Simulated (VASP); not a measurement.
# O (Fmmm) in VASP: a series of runs, part 2 of 2

VASP 6.6.1.

## 3. Single point, LDA (9.67 Å³/atom)

INCAR

```
SYSTEM = O
PREC = Accurate
ENCUT = 520
EDIFF = 1E-7
ISMEAR = 0
SIGMA = 0.15
LREAL = .FALSE.
LASPH = .TRUE.
NELM = 80
ALGO = Normal
ISIF = 2
LWAVE = .FALSE.
LCHARG = .FALSE.
GGA = CA
NBANDS = 13
```

KPOINTS

```
regular mesh
0
G
  22 22 22
  0 0 0
```

POSCAR

```
O
1.0
    0.0000000000      1.6015765926      3.7942500138
    1.5912372496      0.0000000000      3.7942500138
    1.5912372496      1.6015765926      0.0000000000
O
2
Direct
    0.0808467867      0.0808467867      0.9191532133
    0.9191532133      0.9191532133      0.0808467867
```

Potentials or basis: VASP PAW LDA potentials, release 64 (O).

Started as:

```sh
> cat potpaw_LDA.64/O/POTCAR > POTCAR
> mpirun -np 1 vasp_std > vasp.out
```

OUTCAR:

```text
SYSTEM = O
   PREC = Accurate
   ENCUT = 520
   EDIFF = 1E-7
   ISMEAR = 0
   LREAL = .FALSE.
   LASPH = .TRUE.
   NELM = 80
   ISIF = 2
   GGA = CA

 ion  position               nearest neighbor table
   1  0.081  0.081  0.919-   2 1.23
   2  0.919  0.919  0.081-   1 1.23

  LATTYP: Found a face centered orthorhombic cell.
 ALAT       =     3.1824744992
 B/A-ratio  =     1.0064976753
 C/A-ratio  =     2.3844653051

  Lattice vectors:

 A1 = (   0.0000000000,   1.6015765926,   3.7942500138)
 A2 = (   1.5912372496,   0.0000000000,   3.7942500138)
 A3 = (   1.5912372496,   1.6015765926,   0.0000000000)

Analysis of symmetry for initial positions (statically):
=====================================================================
 Subroutine PRICEL returns:
 Original cell was already a primitive cell.

 Routine SETGRP: Setting up the symmetry group for a
 face centered orthorhombic supercell.

 Subroutine GETGRP returns: Found  8 space group operations
 (whereof  8 operations were pure point group operations)
 out of a pool of  8 trial point group operations.

The static configuration has the point symmetry D_2h.

Analysis of symmetry for dynamics (positions and initial velocities):
=====================================================================
 Subroutine PRICEL returns:
 Original cell was already a primitive cell.

 Routine SETGRP: Setting up the symmetry group for a
 face centered orthorhombic supercell.

 Subroutine GETGRP returns: Found  8 space group operations
 (whereof  8 operations were pure point group operations)
 out of a pool of  8 trial point group operations.

The dynamic configuration has the point symmetry D_2h.

 Subroutine INISYM returns: Found  8 space group operations
 (whereof  8 operations are pure point group operations),
 and found     1 'primitive' translations

----------------------------------------------------------------------------------------

                                     Primitive cell

  volume of cell :      19.3392

  direct lattice vectors                    reciprocal lattice vectors
     0.000000000  1.601576593  3.794250014    -0.314220900  0.312192375  0.131778348
     1.591237250  0.000000000  3.794250014     0.314220900 -0.312192375  0.131778348
     1.591237250  1.601576593  0.000000000     0.314220900  0.312192375 -0.131778348

  length of vectors
     4.118419691  4.114409940  2.257672157     0.462130269  0.462130269  0.462130269

  position of ions in fractional coordinates (direct lattice)
     0.080846787  0.080846787  0.919153213
     0.919153213  0.919153213  0.080846787

  ion indices of the primitive-cell ions
   primitive index   ion index
                 1           1
                 2           2

----------------------------------------------------------------------------------------

 KPOINTS: regular mesh

Automatic generation of k-mesh.
 Grid dimensions read from file:
 generate k-points for:   22   22   22

 Generating k-lattice:

  Cartesian coordinates                     Fractional coordinates (reciprocal lattice)
    -0.014282768  0.014190562  0.005989925     0.045454545  0.000000000 -0.000000000
     0.014282768 -0.014190562  0.005989925     0.000000000  0.045454545  0.000000000
     0.014282768  0.014190562 -0.005989925    -0.000000000  0.000000000  0.045454545

  Length of vectors
     0.021005921  0.021005921  0.021005921

  Shift w.r.t. Gamma in fractional coordinates (k-lattice)
[... 37 lines left out ...]
   dimension x,y,z NGX =    32 NGY =   32 NGZ =   18
   dimension x,y,z NGXF=    64 NGYF=   64 NGZF=   36
   ions per type =               2
   NGX,Y,Z   is equivalent  to a cutoff of  12.92, 12.93, 13.25 a.u.
   NGXF,Y,Z  is equivalent  to a cutoff of  25.83, 25.86, 26.51 a.u.
 SYSTEM =  O
   PREC   = accura    normal or accurate (medium, high low for compatibility)
   ISTART =      0    job   : 0-new  1-cont  2-samecut
   ICHARG =      2    charge: 1-file 2-atom 10-const
   ISPIN  =      1    spin polarized calculation?
   LNONCOLLINEAR =      F non collinear calculations
   LSORBIT =      F    spin-orbit coupling
   LASPH  =      T    aspherical Exc in radial PAW
   ENCUT  =  520.0 eV  38.22 Ry    6.18 a.u.   7.66  7.65  4.20*2*pi/ulx,y,z
   NELM   =     80;   NELMIN=  2; NELMDL= -5     # of ELM steps
   EDIFF  = 0.1E-06   stopping-criterion for ELM
   LREAL  =      F    real-space projection
   EDIFFG = 0.1E-05   stopping-criterion for IOM
   NSW    =      0    number of steps for IOM
   IBRION =     -1    ionic relax: 0-MD 1-quasi-New 2-CG
   NFREE  =      0    steps in history (QN), initial steepest desc. (CG)
   ISIF   =      2    stress and relaxation
   ISYM   =      2    0-nonsym 1-usesym 2-fastsym
   POTIM  = 0.5000    time-step for ionic-motion
   TEBEG  =    0.0;   TEEND  =   0.0 temperature during run
   PSTRESS=    0.0 pullay stress
   NELECT =      12.0000    total number of electrons
   NUPDOWN=      -1.0000    fix difference up-down
   EMIN   =  10.00;   EMAX   =-10.00  energy-range for DOS
   EFERMI =   0.00;   METHOD = LEGACY
   ISMEAR =     0;   SIGMA  =   0.15  broadening in eV -4-tet -1-fermi 0-gaus
   EFERMI_NEDOS =   21; number of points for ismear=-14 and -15
   IALGO  =     38    algorithm
   IMIX   =      4    mixing-type and parameters
     AMIX     =   0.40;   BMIX     =  1.00
     AMIX_MAG =   1.60;   BMIX_MAG =  1.00
  volume/ion in A,a.u.               =       9.67        65.25
  Fermi-wavevector in a.u.,A,eV,Ry     =   1.396333  2.638687 26.527909  1.949746
  Thomas-Fermi vector in A             =   2.519698
   LORBIT       =      0    0 simple, 1 ext, 2 COOP (PROOUT), +10 PAW based schemes
   GGA     = CA    functional components
   LHFCALC =     F    Hartree Fock is set to
   AEXX    =    0.0000 exact exchange contribution
   IVDW    =     0    specifies the selected vdW correction
   LEPSILON=     F    determine dielectric tensor
   LRPA    =     F    only Hartree local field effects (RPA)
 non-spin polarized calculation
 Gauss-broadening in eV      SIGMA  =   0.15
  energy-cutoff  :      520.00
  volume of cell :       19.34
 maximum number of plane-waves:       533
   NGX = 15   NGY = 15   NGZ =  9

 number of electron      11.9999999 magnetization

 Free energy of the ion-electron system (eV)
  ---------------------------------------------------
  ext. energy  EPLUGINS =         0.00000000
  ---------------------------------------------------
  free energy    TOTEN  =       -11.03628482 eV

  energy without entropy =      -11.02664733  energy(sigma->0) =      -11.03146608

 E-fermi :   1.2494     XC(G=0): -10.9443

 val. band max:        1.2489201137   @ k =  -0.3636  -0.0000   0.2727
 cond. band min:       1.2541556527   @ k =   0.4091   0.1818   0.1364
 fundamental gap:      0.0052355390
 Fermi energy:         1.2493639247

 k-point     1 :       0.0000    0.0000    0.0000
  band No.  band energies     occupation
      1     -26.1882      2.00000
      2     -13.5378      2.00000
      3      -7.8390      2.00000
      4      -3.1188      2.00000
      5      -3.0978      2.00000
      6       2.9962      0.00000
      7       3.0140      0.00000
      8      11.2358      0.00000
      9      12.3030      0.00000
     10      13.9075      0.00000
     11      20.9377      0.00000
     12      22.2487      0.00000
     13      28.2112      0.00000
[... 354 lines left out ...]
  band No.  band energies     occupation
      1     -24.9860      2.00000
      2     -12.3003      2.00000
      3      -8.6205      2.00000
      4      -5.7978      2.00000
      5      -2.5657      2.00000
      6      -1.3186      2.00000
      7       3.4927      0.00000
      8      10.3070      0.00000
      9      16.4219      0.00000
     10      17.2193      0.00000
     11      20.2818      0.00000
     12      21.0454      0.00000
     13      28.5576      0.00000

 [... further k-points ...]

------------------------ aborting loop because EDIFF is reached ----------------------------------------

  FORCE on cell =-STRESS in cart. coord.  units (eV):
  Direction    XX          YY          ZZ          XY          YZ          ZX
  --------------------------------------------------------------------------------------
  -------------------------------------------------------------------------------------
  Total        0.3984590      0.3947156     -1.0786739      0.0000000      0.0000000      0.0000000
  in kB       33.0107686     32.7006394    -89.3639099      0.0000000      0.0000000      0.0000000
  external PRESSURE =      -7.8841673 kB  Pullay stress =       0.0000000 kB

 VOLUME and BASIS-vectors are now :
 -----------------------------------------------------------------------------
  energy-cutoff  :      520.00
  volume of cell :       19.34
      direct lattice vectors                 reciprocal lattice vectors
     0.000000000  1.601576593  3.794250014    -0.314220900  0.312192375  0.131778348
     1.591237250  0.000000000  3.794250014     0.314220900 -0.312192375  0.131778348
     1.591237250  1.601576593  0.000000000     0.314220900  0.312192375 -0.131778348

 POSITION                                       TOTAL-FORCE (eV/Angst)
 -----------------------------------------------------------------------------------
      1.59124      1.60158      0.61351         0.000000      0.000000     -0.764631
      1.59124      1.60158      6.97499         0.000000      0.000000      0.764631
 -----------------------------------------------------------------------------------
    total drift:                                0.000000     -0.000000      0.000000

  FREE ENERGIE OF THE ION-ELECTRON SYSTEM (eV)
  ---------------------------------------------------
  free  energy   TOTEN  =       -11.0362848212 eV

  energy  without entropy=      -11.0266473320  energy(sigma->0) =      -11.03146608
```

stdout:

```text
POSCAR found type information on POSCAR O
 POSCAR found :  1 types and       2 ions
 scaLAPACK will be used
 LDA part: xc-table for (Slater(with rela. corr.)+CA(PZ))
 , standard interpolation
 POSCAR, INCAR and KPOINTS ok, starting setup
 FFT: planning ... GRIDC
 FFT: planning ... GRID_SOFT
 FFT: planning ... GRID
 WAVECAR not read
 entering main loop
```

Run time: 2.1 min. Hardware: 1 thread of Intel Xeon 6975P-C (Granite Rapids), shared host; peak memory 0.36 GiB.

What came out:

| Item | Value |
| --- | --- |
| Free energy | -11.0363 eV |
| Pressure | -0.8 GPa |
| Largest force | 0.765 eV/Å |
| Band gap on the k mesh | zero (bands 6 and 7 overlap by 3.29 eV) |

Forces in eV/Å, atoms in the order of the input:
```
O    0.000  0.000 -0.765
O    0.000  0.000  0.765
```

Stress tensor (GPa, compression positive):
```
 3.30  0.00  0.00
 0.00  3.27  0.00
 0.00  0.00 -8.94
```

Caveat: the standard files for N, O and F lose accuracy on very short bonds; spin is off for a triplet molecule; the stress differs along the axes, from -9 to 3 GPa.

## 4. Single point, LDA (9.67 Å³/atom)

INCAR

```
SYSTEM = O
PREC = Accurate
ENCUT = 520
EDIFF = 1E-7
ISMEAR = 0
SIGMA = 0.15
LREAL = .False.
LASPH = .True.
NELM = 60
ALGO = Normal
ISIF = 2
LWAVE = .False.
LCHARG = .False.
NBANDS = 13
```

KPOINTS

```
regular mesh
0
Gamma
  22 22 22
  0 0 0
```

POSCAR

```
O
1.0
    0.0000000000      1.5592027458      4.0032820410
    1.5491369568      0.0000000000      4.0032820410
    1.5491369568      1.5592027458      0.0000000000
O
2
Direct
    0.0808467867      0.0808467867      0.9191532133
    0.9191532133      0.9191532133      0.0808467867
```

Started as:

```sh
> cat potpaw_LDA.64/O/POTCAR > POTCAR
> mpirun -np 1 vasp_std > vasp.out
```

It took 1.9 min on 1 thread of Intel Xeon 6975P-C (Granite Rapids), shared host; peak memory 0.37 GiB.

Results (log left out):

| Item | Value |
| --- | --- |
| Free energy | -10.7856 eV |
| Pressure | -9.3 GPa |
| Largest force | 4.611 eV/Å |
| Band gap on the k mesh | zero (bands 6 and 7 overlap by 3.68 eV) |

Forces in eV/Å, atoms in the order of the input:
```
O    0.000  0.000 -4.611
O    0.000  0.000  4.611
```

Stress tensor (GPa, compression positive):
```
 11.77   0.00   0.00
  0.00  11.82   0.00
  0.00   0.00 -51.36
```

Levels at points of the mesh, in eV from the Fermi level:
```tsv
k point	band 3	band 4	band 5	band 6	band 7	band 8	band 9	band 10
(0.00, 0.00, 0.00)	-8.51	-2.98	-2.96	2.00	2.02	7.95	11.02	13.39
(0.50, 0.00, 0.00)	-9.27	-6.47	-2.92	-2.33	2.54	7.57	15.17	15.77
(0.50, 0.50, 0.00)	-7.16	-3.02	-2.99	2.08	2.10	4.60	12.83	13.58
(0.50, 0.00, 0.50)	-7.68	-7.52	-5.35	-1.72	-1.49	8.59	11.62	18.00
(0.00, 0.50, 0.50)	-7.62	-7.58	-5.34	-1.77	-1.44	8.57	11.62	17.97
```

Caveat: spin is off for a triplet molecule; the stress differs along the axes, from -51 to 12 GPa; forces of over 1 eV/Å act on the atoms, so gaps and moduli don't describe the material at rest.

## 5. Single point, LDA (9.67 Å³/atom)

INCAR

```
PREC     = Accurate       # precision mode
ENCUT    = 520            # plane-wave cutoff, eV
EDIFF    = 1E-6           # SCF threshold, eV
ISMEAR   = 0              # smearing method
SIGMA    = 0.15           # smearing width, eV
LREAL    = F              # projectors in reciprocal space
LASPH    = T              # aspherical terms in the spheres
NELM     = 100            # most SCF steps
ALGO     = Normal         # electronic algorithm
ISIF     = 2              # what is computed and relaxed
LWAVE    = F              # write WAVECAR
LCHARG   = F              # write CHGCAR
GGA      = CA             # functional
NBANDS   = 13             # bands
```

KPOINTS

```
regular mesh
0
Gamma
  22 22 22
```

POSCAR

```
O
1.0
    0.0000000000      1.6450676493      3.5962828855
    1.6344475399      0.0000000000      3.5962828855
    1.6344475399      1.6450676493      0.0000000000
O
2
Direct
    0.0808467867      0.0808467867      0.9191532133
    0.9191532133      0.9191532133      0.0808467867
```

Started as:

```sh
> cat potpaw_LDA.64/O/POTCAR > POTCAR
> mpirun -np 1 vasp_std > vasp.out
```

It took 2.6 min on 1 thread of Intel Xeon 6975P-C (Granite Rapids), shared host; peak memory 0.37 GiB.

Results (log left out):

```
Free energy            : -10.9110 eV
Pressure               : 14.7 GPa
Largest force          : 5.213 eV/Å
Band gap on the k mesh : zero (bands 6 and 7 overlap by 2.95 eV)
```

Forces in eV/Å, atoms in the order of the input:
```
O    0.000  0.000  5.213
O    0.000  0.000 -5.213
```

Stress tensor (GPa, compression positive):
```
-3.09  0.00  0.00
 0.00 -3.19  0.00
 0.00  0.00 50.40
```

Levels at points of the mesh, in eV from the Fermi level:
| k point | band 2 | band 3 | band 4 | band 5 | band 6 | band 7 | band 8 | band 9 | band 10 | band 11 |
| --- | --- | --- | --- | --- | --- | --- | --- | --- | --- | --- |
| (0.00, 0.00, 0.00) | -14.39 | -9.77 | -5.87 | -5.85 | 1.51 | 1.52 | 10.32 | 12.08 | 12.75 | 19.48 |
| (0.50, 0.00, 0.00) | -13.54 | -10.60 | -7.70 | -5.41 | -2.25 | 1.99 | 10.40 | 15.52 | 15.70 | 18.15 |
| (0.50, 0.50, 0.00) | -15.45 | -7.88 | -5.94 | -5.92 | 1.72 | 1.73 | 7.32 | 10.15 | 15.03 | 18.81 |
| (0.50, 0.00, 0.50) | -12.32 | -9.55 | -9.31 | -6.71 | -1.56 | -0.96 | 10.26 | 11.90 | 17.55 | 17.94 |
| (0.00, 0.50, 0.50) | -12.33 | -9.50 | -9.35 | -6.69 | -1.60 | -0.93 | 10.25 | 11.87 | 17.71 | 17.93 |

Caveat: the standard files for N, O and F lose accuracy on very short bonds; spin is off for a triplet molecule; the stress differs along the axes, from -3 to 50 GPa; forces of over 1 eV/Å act on the atoms, so gaps and moduli don't describe the material at rest.

## 6. Single point, LDA (9.67 Å³/atom)

INCAR

```
PREC = Accurate
ENCUT = 520
EDIFF = 1E-6
ISMEAR = 0
SIGMA = 0.15
LREAL = False
LASPH = True
NELM = 100
ALGO = Normal
ISIF = 2
LWAVE = False
LCHARG = True
GGA = CA
LELF = True
LVHAR = True
NBANDS = 13
```

KPOINTS

```
Automatic mesh
0
Gamma
  22 22 22
```

POSCAR

```
O
1.0
    0.0000000000      1.5802589726      3.8973089989
    1.5700572504      0.0000000000      3.8973089989
    1.5700572504      1.5802589726      0.0000000000
O
2
Direct
    0.0808467867      0.0808467867      0.9191532133
    0.9191532133      0.9191532133      0.0808467867
```

Potentials or basis: VASP PAW LDA potentials, release 64 (O).

Started as:

```sh
> cat potpaw_LDA.64/O/POTCAR > POTCAR
> mpirun -np 1 vasp_std > vasp.out
```

Wall time 2 min (1 thread of Intel Xeon 6975P-C (Granite Rapids), shared host); peak memory 0.37 GiB.

The run converged. Its results:

```yaml
Free_energy: -10.9522 eV
Pressure: -5.8 GPa
Largest_force: 2.912 eV/Å
Band_gap_on_the_k_mesh: zero (bands 6 and 7 overlap by 3.48 eV)
```

Forces in eV/Å, atoms in the order of the input:
```
O    0.000  0.000 -2.912
O    0.000  0.000  2.912
```

Stress tensor (GPa, compression positive):
```
  7.27   0.00   0.00
  0.00   7.27   0.00
  0.00   0.00 -32.02
```

Levels at points of the mesh, in eV from the Fermi level:
| k point | band 4 | band 5 | band 6 | band 7 | band 8 | band 9 |
| --- | --- | --- | --- | --- | --- | --- |
| (0.00, 0.00, 0.00) | -3.66 | -3.64 | 1.87 | 1.89 | 8.95 | 11.13 |
| (0.50, 0.00, 0.00) | -6.75 | -3.06 | -2.74 | 2.38 | 8.30 | 15.29 |
| (0.50, 0.50, 0.00) | -3.71 | -3.68 | 1.97 | 1.99 | 5.27 | 12.14 |
| (0.50, 0.00, 0.50) | -7.92 | -5.67 | -1.66 | -1.35 | 9.38 | 11.29 |
| (0.00, 0.50, 0.50) | -7.97 | -5.66 | -1.71 | -1.31 | 9.36 | 11.29 |

Caveat: spin is off for a triplet molecule; the stress differs along the axes, from -32 to 7 GPa; forces of over 1 eV/Å act on the atoms, so gaps and moduli don't describe the material at rest.

## 7. Overview

| cell | gap on the mesh (eV) | pressure (GPa) | largest force (eV/Å) |
| --- | --- | --- | --- |
| a = 3.804, b = 3.800, c = 2.382 Å, angles 71.9, 71.6, 36.5°, 2 atoms | none | 38.2 | 14.04 |
| a = 4.118, b = 4.114, c = 2.258 Å, angles 74.2, 74.0, 31.8°, 2 atoms | none | -0.8 | 0.76 |
| a = 4.296, b = 4.293, c = 2.198 Å, angles 75.3, 75.1, 29.7°, 2 atoms | none | -9.3 | 4.61 |
| a = 3.955, b = 3.950, c = 2.319 Å, angles 73.0, 72.8, 34.1°, 2 atoms | none | 14.7 | 5.21 |
| a = 4.206, b = 4.202, c = 2.228 Å, angles 74.7, 74.5, 30.7°, 2 atoms | none | -5.8 | 2.91 |

Alike in all rows: task single point; level LDA; potentials or basis VASP PAW LDA potentials, release 64 (O); no spin polarisation; k mesh 22 × 22 × 22; cutoff (eV) 520; smearing gaussian 0.15 eV.

Caveats: spin is off for a triplet molecule; forces of over 1 eV/Å act on the atoms, so gaps and moduli don't describe the material at rest (at least some runs); the standard files for N, O and F lose accuracy on very short bonds (at least some runs); the stress differs along the axes, from -8 to 130 GPa (at least some runs); the stress differs along the axes, from -9 to 3 GPa (at least some runs); the stress differs along the axes, from -51 to 12 GPa (at least some runs); the stress differs along the axes, from -3 to 50 GPa (at least some runs).

Absolute energies hang on the potentials; compare differences alone.
